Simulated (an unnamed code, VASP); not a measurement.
Two plane-wave programs on AlCu6

INCAR

```
SYSTEM = AlCu6
PREC = Accurate
ENCUT = 600
EDIFF = 1E-7
ISMEAR = 0
SIGMA = 0.2
LREAL = .FALSE.
LASPH = .TRUE.
NELM = 120
ALGO = Normal
ISIF = 3
LWAVE = .FALSE.
LCHARG = .FALSE.
GGA = PE
IBRION = 2
NSW = 36
EDIFFG = -0.08
GGA_COMPAT = .FALSE.
NELMIN = 4
```

Contents of KPOINTS:

```
regular mesh
0
G
  3 3 5
  0 0 0
```

File POSCAR:

```
AlCu6
1.0
    5.3223850400      0.0000000000      0.0000000000
    0.0000000000      5.3223850400      0.0000000000
    0.0000000000      0.0000000000      3.4001515800
Al Cu
1 6
Direct
    0.0000000000      0.0000000000      0.5000000000
    0.2501322000      0.5000000000      0.0000000000
    0.7498678000      0.5000000000      0.0000000000
    0.5000000000      0.2501322000      0.0000000000
    0.5000000000      0.7498678000      0.0000000000
    0.0000000000      0.5000000000      0.5000000000
    0.5000000000      0.0000000000      0.5000000000
```

Input for the unnamed code:

```yaml
crystal:
  lattice:
    - [5.32238504, 0.0, 0.0]
    - [0.0, 5.32238504, 0.0]
    - [0.0, 0.0, 3.40015158]
  atoms:
    - { symbol: Al, position: [0.0, 0.0, 0.5] }
    - { symbol: Cu, position: [0.2501322, 0.5, 0.0] }
    - { symbol: Cu, position: [0.7498678, 0.5, 0.0] }
    - { symbol: Cu, position: [0.5, 0.2501322, 0.0] }
    - { symbol: Cu, position: [0.5, 0.7498678, 0.0] }
    - { symbol: Cu, position: [0.0, 0.5, 0.5] }
    - { symbol: Cu, position: [0.5, 0.0, 0.5] }
basis:
  ecutwfc: 420
kpoints:
  mp_grid: { grid: [3, 3, 5] }
hamiltonian:
  xc: pbe
scf:
  occupations: { method: gaussian, width: 0.2 }
  lower_state_search: "off"
output:
  forces: true
  stress: true
  eigenvalues: true
relax:
  adjacent_minimum: "off"
  f_tol: 0.08
  max_steps: 16
  cell: { stress_tol: 0.8 }
```

Alike in both runs: task relaxation of cell and atoms; functional PBE; k mesh 3 × 3 × 5; occupations gaussian, width 0.2 eV; no spin polarisation.

|  | VASP | unnamed code |
| --- | --- | --- |
| version | VASP 6.6.1 | unnamed code |
| potentials or method | VASP PAW PBE potentials, release 64 (Al, Cu), cutoff 600 eV | scalar-relativistic, plane waves, PAW |
| valence electrons in the cell | 69 | 117 |

|  | VASP | unnamed code | unnamed code less VASP |
| --- | --- | --- | --- |
| gap on the k mesh at the Fermi level, each at its own relaxed structure (eV) | none | none | - |
| relaxed volume (Å³/atom) | 18.15 | 17.97 | -0.185 |
| relaxed length of the cell vector where the two differ most in proportion (Å) | 5.509 | 5.484 | -0.0247 |

A gap of «none» marks a metal or a gap that the smearing closes. VASP's potentials hold 69 valence electrons a cell and the unnamed code's 117, so a difference there can come from the potentials and not from the codes.

The k mesh is coarse, so the values compare programs but aren't converged. Noted on VASP's run: the volume moved by over 15 %.

How long it took:

|  | unnamed code | VASP |
| --- | --- | --- |
| wall time | 30 s | not given |
| run on | 1 thread | 1 core |
| processor | Intel Xeon 6975P-C (Granite Rapids) | Intel Xeon 8259CL |
| launch command | `dft run input.yaml --threads 1 --pin off --max-ram 2560MiB --backend cpu --events-out ev --progress --plain --runs-dir out` | `mpirun -np 1 vasp_std > vasp.out` |

Each time is that of a single run on a host shared with other jobs, which can slow it. The unnamed code's time covers its whole relaxation, of 10 steps. The unnamed code was a development build.
